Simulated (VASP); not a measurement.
# Ti14GeN16 (a cell with a defect) in VASP: single point with PBE

Aim: the single point of Ti14GeN16 (a cell with a defect) with PBE.

Program: VASP 6.6.1. These are calculated values, not measurements. Logs are shortened: lines on timing, memory, paths and dates and some standing lists are left out, and cuts for length are marked.

## Step 1: The cell of the first run

The cell holds a defect, 31 atoms: a = 7.355 Å, b = 7.355 Å, c = 7.355 Å, α = 109.47°, β = 109.47°, γ = 109.47°.

## Step 2: Single point, PBE

Input file INCAR:

```
ALGO     = Normal         # electronic algorithm
EDIFF    = 1E-6           # SCF threshold, eV
ENCUT    = 520            # plane-wave cutoff, eV
GGA      = PE             # functional
GGA_COMPAT= F            
ISIF     = 2              # what is computed and relaxed
ISMEAR   = 1              # smearing method
LASPH    = T              # aspherical terms in the spheres
LCHARG   = F              # write CHGCAR
LREAL    = Auto         
LWAVE    = F              # write WAVECAR
NBANDS   = 152            # bands
NELM     = 120            # most SCF steps
PREC     = Accurate       # precision mode
SIGMA    = 0.1            # smearing width, eV
```

Input file KPOINTS:

```
k-points
0
Gamma
  2 2 2
```

Input file POSCAR:

```
Ti14GeN16
1.0
   -4.2465873400      4.2465873400      4.2465873400
    4.2465873400     -4.2465873400      4.2465873400
    4.2465873400      4.2465873400     -4.2465873400
Ge Ti N
1 14 16
Direct
    0.0615460700      0.2485811800      0.0605870400
   -0.0052039700      0.2485834500      0.7048131000
    0.0114156200      0.5098481500      0.5007510700
    0.0121637000      0.7546062900      0.2530369500
    0.2405681600     -0.0128196200      0.7489802300
    0.2692045200      0.2485004600      0.5005359500
    0.2542001200      0.7546841400      0.0111396400
    0.5051376800     -0.0128665200      0.5040522000
    0.5016826500      0.2485680600      0.2681494200
    0.5019417200      0.5098846400      0.0103434400
    0.5060838500      0.7424289300      0.7469559200
    0.7501422900     -0.0127524700      0.2394611200
    0.7058949700      0.2484863500     -0.0062434100
    0.7665743900      0.5099614800      0.7654455800
    0.7480801100      0.7425108300      0.5050266000
    0.0002664800     -0.0044491100      0.4953761400
   -0.0072621900      0.2485390700      0.2683911900
    0.0017282600      0.4845354400      0.0006634300
    0.0015717100      0.7430173400      0.7482592700
    0.2551748000     -0.0037354100      0.2540693500
    0.2694728000      0.2485341100     -0.0084117600
    0.2532720300      0.5015499400      0.7483619200
    0.2548656900      0.7539934700      0.5058983000
    0.4964530600     -0.0044578100     -0.0008135100
    0.4957342100      0.2485400100      0.7460201600
    0.5074486500      0.5008290800      0.5063456700
    0.5071014300      0.7540756000      0.2537854000
    0.7657182700      0.0125535100      0.7646733900
    0.7470798400      0.2485274400      0.4945920400
    0.7494613100      0.5015432700      0.2521832800
    0.7494193200      0.7431053400      0.0004563900
```

Potentials or basis: VASP PAW PBE potentials, release 64 (Ge_d, Ti_sv, N).

Launch:

```console
$ cat potpaw_PBE.64/Ge_d/POTCAR potpaw_PBE.64/Ti_sv/POTCAR potpaw_PBE.64/N/POTCAR > POTCAR
$ mpirun -np 1 vasp_std > vasp.out
```

OUTCAR:

```text
EDIFF = 1E-6
   ENCUT = 520
   GGA = PE
   ISIF = 2
   ISMEAR = 1
   LASPH = T
   LREAL = Auto
   NELM = 120
   PREC = Accurate

 ion  position               nearest neighbor table
   1  0.062  0.249  0.061-  17 1.76  21 1.76  18 2.07  28 2.07  13 2.50   2 2.50
   2  0.995  0.249  0.705-  29 1.96  22 2.00  16 2.00  18 2.26  28 2.26   1 2.50   3 2.80  12 2.80
                             6 2.89
   3  0.011  0.510  0.501-  17 2.03  23 2.05  19 2.09  22 2.11  30 2.13  29 2.21   2 2.80   5 2.87

   4  0.012  0.755  0.253-  20 2.05  16 2.10  23 2.11  31 2.14  18 2.18  30 2.19   7 2.91
   5  0.241  0.987  0.749-  21 2.03  19 2.05  23 2.09  24 2.11  16 2.14  25 2.21  13 2.80   3 2.87
[... 12 lines left out ...]
  13  0.706  0.248  0.994-  25 1.96  24 2.00  30 2.00  28 2.26  18 2.26   1 2.50   5 2.80  10 2.80
                             9 2.89
  14  0.767  0.510  0.765-  19 2.06  31 2.06  18 2.11  26 2.16  29 2.18  25 2.18
  15  0.748  0.743  0.505-  26 2.05  30 2.10  19 2.11  27 2.14  28 2.18  16 2.19  11 2.91
  16  0.000  0.996  0.495-   2 2.00   4 2.10  12 2.11   5 2.14  15 2.19   6 2.20
  17  0.993  0.249  0.268-   1 1.76  12 2.03   3 2.03   6 2.18
  18  0.002  0.485  0.001-   1 2.07  14 2.11   4 2.18   7 2.18   2 2.26  13 2.26
  19  0.002  0.743  0.748-   5 2.05  14 2.06   3 2.09  15 2.11   7 2.14
  20  0.255  0.996  0.254-   7 2.05   4 2.05   6 2.06   9 2.06   8 2.16
  21  0.269  0.249  0.992-   1 1.76   5 2.03  10 2.03   9 2.18
  22  0.253  0.502  0.748-   2 2.00  11 2.10   3 2.11  10 2.14   7 2.19   6 2.20
  23  0.255  0.754  0.506-   3 2.05   8 2.06   5 2.09   4 2.11  11 2.14
  24  0.496  0.996  0.999-  13 2.00   7 2.10   5 2.11  12 2.13  11 2.19   9 2.20
  25  0.496  0.249  0.746-  13 1.96   6 2.01   8 2.18  14 2.18  10 2.21   5 2.21
  26  0.507  0.501  0.506-  11 2.05  15 2.05   9 2.06   6 2.06  14 2.16
  27  0.507  0.754  0.254-  10 2.05   8 2.06  12 2.09   7 2.11  15 2.14
  28  0.766  0.013  0.765-   1 2.07   8 2.11  11 2.18  15 2.18  13 2.26   2 2.26
  29  0.747  0.249  0.495-   2 1.96   9 2.01  14 2.18   8 2.18  12 2.21   3 2.21
  30  0.749  0.502  0.252-  13 2.00  15 2.10  10 2.11   3 2.13   4 2.19   9 2.20
  31  0.749  0.743  0.000-  12 2.05  14 2.06  10 2.09  11 2.11   4 2.14

  LATTYP: Found a body centered cubic cell.
 ALAT       =     8.4931746800

  Lattice vectors:

 A1 = (  -4.2465873400,   4.2465873400,   4.2465873400)
 A2 = (   4.2465873400,  -4.2465873400,   4.2465873400)
 A3 = (   4.2465873400,   4.2465873400,  -4.2465873400)

Analysis of symmetry for initial positions (statically):
=====================================================================
 Subroutine PRICEL returns:
 Original cell was already a primitive cell.

 Routine SETGRP: Setting up the symmetry group for a
 body centered cubic supercell.

 Subroutine GETGRP returns: Found  1 space group operations
 (whereof  1 operations were pure point group operations)
 out of a pool of 48 trial point group operations.

The static configuration has the point symmetry C_1 .

Analysis of symmetry for dynamics (positions and initial velocities):
=====================================================================
 Subroutine PRICEL returns:
 Original cell was already a primitive cell.

 Routine SETGRP: Setting up the symmetry group for a
 body centered cubic supercell.

 Subroutine GETGRP returns: Found  1 space group operations
 (whereof  1 operations were pure point group operations)
 out of a pool of 48 trial point group operations.

The dynamic configuration has the point symmetry C_1 .

 Subroutine INISYM returns: Found  1 space group operations
 (whereof  1 operations are pure point group operations),
 and found     1 'primitive' translations

----------------------------------------------------------------------------------------

                                     Primitive cell

  volume of cell :     306.3234

  direct lattice vectors                    reciprocal lattice vectors
    -4.246587340  4.246587340  4.246587340     0.000000000  0.117741603  0.117741603
     4.246587340 -4.246587340  4.246587340     0.117741603  0.000000000  0.117741603
     4.246587340  4.246587340 -4.246587340     0.117741603  0.117741603  0.000000000

  length of vectors
     7.355305032  7.355305032  7.355305032     0.166511772  0.166511772  0.166511772

  position of ions in fractional coordinates (direct lattice)
     0.061546070  0.248581180  0.060587040
     0.994796030  0.248583450  0.704813100
     0.011415620  0.509848150  0.500751070
     0.012163700  0.754606290  0.253036950
     0.240568160  0.987180380  0.748980230
     0.269204520  0.248500460  0.500535950
[... 23 lines left out ...]
     0.749461310  0.501543270  0.252183280
     0.749419320  0.743105340  0.000456390

  ion indices of the primitive-cell ions
   primitive index   ion index
                 1           1
                 2           2
                 3           3
                 4           4
                 5           5
                 6           6
[... 23 lines left out ...]
                30          30
                31          31

----------------------------------------------------------------------------------------

 KPOINTS: k-points

Automatic generation of k-mesh.
 Grid dimensions read from file:
 generate k-points for:    2    2    2

 Generating k-lattice:

  Cartesian coordinates                     Fractional coordinates (reciprocal lattice)
     0.000000000  0.058870801  0.058870801     0.500000000  0.000000000  0.000000000
     0.058870801  0.000000000  0.058870801     0.000000000  0.500000000  0.000000000
     0.058870801  0.058870801  0.000000000     0.000000000  0.000000000  0.500000000

  Length of vectors
     0.083255886  0.083255886  0.083255886

  Shift w.r.t. Gamma in fractional coordinates (k-lattice)
     0.000000000  0.000000000  0.000000000

 Subroutine IBZKPT returns following result:
 ===========================================

 Found      8 irreducible k-points:

 Following reciprocal coordinates:
            Coordinates               Weight
  0.000000  0.000000  0.000000      1.000000
  0.500000  0.000000  0.000000      1.000000
  0.000000  0.500000  0.000000      1.000000
  0.000000  0.000000  0.500000      1.000000
  0.500000 -0.000000  0.500000      1.000000
  0.500000  0.500000  0.000000      1.000000
 -0.000000  0.500000  0.500000      1.000000
  0.500000  0.500000  0.500000      1.000000
   k-points           NKPTS =      8   k-points in BZ     NKDIM =      8   number of bands    NBANDS=    152
   number of dos      NEDOS =    301   number of ions     NIONS =     31
   total plane-waves  NPLWV = 175616
   dimension x,y,z NGX =    56 NGY =   56 NGZ =   56
   dimension x,y,z NGXF=   112 NGYF=  112 NGZF=  112
   ions per type =               1  14  16
   NGX,Y,Z   is equivalent  to a cutoff of  12.66, 12.66, 12.66 a.u.
   NGXF,Y,Z  is equivalent  to a cutoff of  25.31, 25.31, 25.31 a.u.
 SYSTEM =  unknown system
   PREC   = accura    normal or accurate (medium, high low for compatibility)
   ISTART =      0    job   : 0-new  1-cont  2-samecut
   ICHARG =      2    charge: 1-file 2-atom 10-const
   ISPIN  =      1    spin polarized calculation?
   LNONCOLLINEAR =      F non collinear calculations
   LSORBIT =      F    spin-orbit coupling
   LASPH  =      T    aspherical Exc in radial PAW
   ENCUT  =  520.0 eV  38.22 Ry    6.18 a.u.  13.68 13.68 13.68*2*pi/ulx,y,z
   NELM   =    120;   NELMIN=  2; NELMDL= -5     # of ELM steps
   EDIFF  = 0.1E-05   stopping-criterion for ELM
   LREAL  =      T    real-space projection
   EDIFFG = 0.1E-04   stopping-criterion for IOM
   NSW    =      0    number of steps for IOM
   IBRION =     -1    ionic relax: 0-MD 1-quasi-New 2-CG
   NFREE  =      0    steps in history (QN), initial steepest desc. (CG)
   ISIF   =      2    stress and relaxation
   ISYM   =      2    0-nonsym 1-usesym 2-fastsym
   POTIM  = 0.5000    time-step for ionic-motion
   TEBEG  =    0.0;   TEEND  =   0.0 temperature during run
   PSTRESS=    0.0 pullay stress
   NELECT =     262.0000    total number of electrons
   NUPDOWN=      -1.0000    fix difference up-down
   EMIN   =  10.00;   EMAX   =-10.00  energy-range for DOS
   EFERMI =   0.00;   METHOD = LEGACY
   ISMEAR =     1;   SIGMA  =   0.10  broadening in eV -4-tet -1-fermi 0-gaus
   EFERMI_NEDOS =   21; number of points for ismear=-14 and -15
   IALGO  =     38    algorithm
   IMIX   =      4    mixing-type and parameters
     AMIX     =   0.40;   BMIX     =  1.00
     AMIX_MAG =   1.60;   BMIX_MAG =  1.00
  volume/ion in A,a.u.               =       9.88        66.68
  Fermi-wavevector in a.u.,A,eV,Ry     =   1.553991  2.936617 32.856552  2.414888
  Thomas-Fermi vector in A             =   2.658142
   LORBIT       =      0    0 simple, 1 ext, 2 COOP (PROOUT), +10 PAW based schemes
   GGA     = PE    functional components
   LHFCALC =     F    Hartree Fock is set to
   AEXX    =    0.0000 exact exchange contribution
   IVDW    =     0    specifies the selected vdW correction
   LEPSILON=     F    determine dielectric tensor
   LRPA    =     F    only Hartree local field effects (RPA)
 non-spin polarized calculation
 Methfessel and Paxton  Order N= 1 SIGMA  =   0.10
  energy-cutoff  :      520.00
  volume of cell :      306.32
 maximum number of plane-waves:      8272
 NGX is ok and might be reduce to    56
   NGX = 27   NGY = 27   NGZ = 27

 number of electron     262.0000012 magnetization

 Free energy of the ion-electron system (eV)
  ---------------------------------------------------
  ext. energy  EPLUGINS =         0.00000000
  ---------------------------------------------------
  free energy    TOTEN  =      -292.34062321 eV

  energy without entropy =     -292.35361446  energy(sigma->0) =     -292.34495363

 E-fermi :  10.3767     XC(G=0): -12.6833

 val. band max:       10.3674149418   @ k =   0.0000   0.0000   0.0000
 cond. band min:      10.4157374890   @ k =   0.5000  -0.0000   0.5000
 fundamental gap:      0.0483225471
 Fermi energy:        10.3766809123

 k-point     1 :       0.0000    0.0000    0.0000
  band No.  band energies     occupation
      1     -47.3652      2.00000
      2     -47.3101      2.00000
      3     -47.3002      2.00000
      4     -47.2949      2.00000
      5     -47.2884      2.00000
      6     -47.2875      2.00000
[... 1157 lines left out ...]
    142      11.6978     -0.00000
    143      11.7431     -0.00000
 [bands above 143 left out]

------------------------ aborting loop because EDIFF is reached ----------------------------------------

  FORCE on cell =-STRESS in cart. coord.  units (eV):
  Direction    XX          YY          ZZ          XY          YZ          ZX
  --------------------------------------------------------------------------------------
  -------------------------------------------------------------------------------------
  Total        8.6739858      6.9652882      8.6680859     -0.0003009      0.0082531     -4.9955481
  in kB       45.3679459     36.4308664     45.3370872     -0.0015738      0.0431663    -26.1284444
  external PRESSURE =      42.3786332 kB  Pullay stress =       0.0000000 kB

 VOLUME and BASIS-vectors are now :
 -----------------------------------------------------------------------------
  energy-cutoff  :      520.00
  volume of cell :      306.32
      direct lattice vectors                 reciprocal lattice vectors
    -4.246587340  4.246587340  4.246587340     0.000000000  0.117741603  0.117741603
     4.246587340 -4.246587340  4.246587340     0.117741603  0.000000000  0.117741603
     4.246587340  4.246587340 -4.246587340     0.117741603  0.117741603  0.000000000

 POSITION                                       TOTAL-FORCE (eV/Angst)
 -----------------------------------------------------------------------------------
      1.05155     -0.53697      1.05969        -0.033938     -0.370386      0.033365
     -0.17581      6.16191      2.28707         0.253187      0.327158     -0.259610
      4.24312      0.00985      0.08711         0.309296     -0.035855     -0.024778
      4.22739     -2.07830      2.18161         0.125296     -0.099892      0.023409
      6.35116      0.01006      2.03313        -0.293665     -0.041905      0.026931
      2.03765      2.21349      0.07291         0.243308      0.341621     -0.229505
[... 23 lines left out ...]
      0.01811      2.12372      4.24158         0.284960      0.009295     -0.159196
     -0.02487      0.02875      6.33620         0.040872      0.089941     -0.017560
 -----------------------------------------------------------------------------------
    total drift:                                0.023982     -0.038545      0.032679

  FREE ENERGIE OF THE ION-ELECTRON SYSTEM (eV)
  ---------------------------------------------------
  free  energy   TOTEN  =      -292.3406232149 eV

  energy  without entropy=     -292.3536144571  energy(sigma->0) =     -292.34495363
```

Wall time 14 min (1 thread of Intel Xeon 6975P-C (Granite Rapids), shared host); peak memory 0.56 GiB.

What came out:

| Quantity | Value |
| --- | --- |
| Free energy | -292.3406 eV |
| Pressure | 4.2 GPa |
| Largest force | 0.528 eV/Å |
| Band gap on the k mesh | 0.05 eV |

Forces in eV/Å, atoms in the order of the input:
```
Ge  -0.034 -0.370  0.033
Ti   0.253  0.327 -0.260
Ti   0.309 -0.036 -0.025
Ti   0.125 -0.100  0.023
Ti  -0.294 -0.042  0.027
Ti   0.243  0.342 -0.230
Ti   0.017 -0.103  0.128
Ti  -0.070 -0.519 -0.073
Ti  -0.226  0.330  0.232
Ti  -0.016 -0.041  0.303
Ti  -0.028 -0.097 -0.129
Ti   0.020 -0.044 -0.307
Ti  -0.256  0.306  0.269
Ti   0.075 -0.511  0.066
Ti  -0.132 -0.100 -0.019
N   -0.285  0.010  0.159
N   -0.262 -0.132  0.261
N   -0.128  0.255 -0.126
N   -0.012  0.088  0.043
N    0.045  0.071  0.044
N    0.283 -0.142 -0.283
N   -0.161  0.011  0.283
N    0.015  0.090 -0.045
N    0.157  0.010 -0.288
N    0.088 -0.059 -0.089
N   -0.046  0.071 -0.047
N   -0.046  0.088  0.010
N    0.124  0.255  0.126
N   -0.087 -0.057  0.088
N    0.285  0.009 -0.159
N    0.041  0.090 -0.018
```

Levels at points of the mesh, in eV from the valence-band top:
| k point | band 129 | band 130 | band 131 | band 132 | band 133 | band 134 |
| --- | --- | --- | --- | --- | --- | --- |
| (0.00, 0.00, 0.00) | -0.26 | -0.22 | 0.00 | 0.88 | 1.02 | 1.02 |
| (0.50, 0.00, 0.00) | -0.35 | -0.17 | -0.12 | 0.11 | 0.25 | 0.27 |
| (0.00, 0.50, 0.00) | -0.33 | -0.22 | -0.21 | 0.06 | 0.20 | 0.27 |
| (0.00, 0.00, 0.50) | -0.35 | -0.17 | -0.12 | 0.11 | 0.25 | 0.26 |
| (0.50, 0.00, 0.50) | -0.34 | -0.22 | -0.10 | 0.05 | 0.12 | 0.37 |
| (0.50, 0.50, 0.00) | -0.35 | -0.17 | -0.12 | 0.11 | 0.25 | 0.26 |
| (0.00, 0.50, 0.50) | -0.35 | -0.17 | -0.12 | 0.11 | 0.25 | 0.26 |
| (0.50, 0.50, 0.50) | -1.30 | -1.26 | -0.76 | 0.92 | 0.96 | 0.97 |

Caveat: the k points lie up to 0.52 Å⁻¹ apart.
